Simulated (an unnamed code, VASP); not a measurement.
**One calculation of NaHfO, two programs**

File INCAR:

```
PREC = Accurate
ENCUT = 600
EDIFF = 1E-6
ISMEAR = 0
SIGMA = 0.1
LREAL = F
LASPH = T
NELM = 80
ALGO = Normal
ISIF = 3
LWAVE = F
LCHARG = F
GGA = PE
IBRION = 2
NSW = 100
EDIFFG = -0.01
```

The input KPOINTS:

```
Automatic mesh
0
Gamma
  12 12 6
```

Contents of POSCAR:

```
NaHfO
1.0
    4.0986383000      0.0000000000      0.0000000000
   -2.0493191500      3.5495248900      0.0000000000
    0.0000000000      0.0000000000      6.8200209500
Na Hf O
2 2 2
Direct
    0.0000000000      0.0000000000      0.5000000000
    0.0000000000      0.0000000000      0.0000000000
    0.3333333300      0.6666666700      0.2500000000
    0.6666666700      0.3333333300      0.7500000000
    0.3333333300      0.6666666700      0.7500000000
    0.6666666700      0.3333333300      0.2500000000
```

Input for the unnamed code:

```yaml
crystal:
  lattice:
    - [4.0986383, 0.0, 0.0]
    - [-2.04931915, 3.54952489, 0.0]
    - [0.0, 0.0, 6.82002095]
  atoms:
    - { symbol: Na, position: [0.0, 0.0, 0.5] }
    - { symbol: Na, position: [0.0, 0.0, 0.0] }
    - { symbol: Hf, position: [0.33333333, 0.66666667, 0.25] }
    - { symbol: Hf, position: [0.66666667, 0.33333333, 0.75] }
    - { symbol: O, position: [0.33333333, 0.66666667, 0.75] }
    - { symbol: O, position: [0.66666667, 0.33333333, 0.25] }
basis:
  ecutwfc: 420
kpoints:
  mp_grid: { grid: [12, 12, 6] }
hamiltonian:
  xc: pbe
scf:
  occupations: { method: gaussian, width: 0.1 }
output:
  forces: true
  stress: true
  eigenvalues: true
relax:
  adjacent_minimum: "off"
  f_tol: 0.01
  max_steps: 80
  cell: { stress_tol: 0.05 }
```

Change from the starting cell: species swapped into the DyZnGa type (P6_3/mmc, No. 194).

Alike in both runs: task relaxation of cell and atoms; functional PBE; k mesh 12 × 12 × 6; occupations gaussian, width 0.1 eV; no spin polarisation.

```csv
,VASP,unnamed code
version,VASP 6.6.1,unnamed code
potentials or method,"VASP PAW PBE potentials, release 64 (Na_pv, Hf_pv, O)","scalar-relativistic, plane waves, PAW"
plane-wave cutoff (eV),600,420
valence electrons in the cell,46,82
```

|  | VASP | unnamed code | unnamed code less VASP |
| --- | --- | --- | --- |
| gap on the k mesh at the Fermi level, each at its own relaxed structure (eV) | none | none | - |
| relaxed volume (Å³/atom) | 19.05 | 22.61 | +3.558 |
| relaxed length of the cell vector where the two differ most in proportion (Å) | 10.435 | 12.526 | +2.0908 |

A gap of «none» marks a metal or a gap that the smearing closes. One of these differences is far larger than is usual between the two programs; its cause wasn't traced. VASP's potentials hold 46 valence electrons a cell and the unnamed code's 82, so a difference there can come from the potentials and not from the codes.

Neither program's run includes spin-orbit coupling. Noted on VASP's run: the volume moved by over 15 %.

Time and hardware:

- unnamed code: 6.1 min of wall time on 1 thread of an Intel Xeon Gold 6455B (Sapphire Rapids), started by `dft run input.yaml --threads 1 --pin off --max-ram 2560MiB --backend cpu --events-out ev --progress --plain --runs-dir out`.

Each run was timed once on a shared host, so it is rough. The unnamed code's time covers its whole relaxation, of 27 steps. The unnamed code was a development build. These times show the scale of the cost.
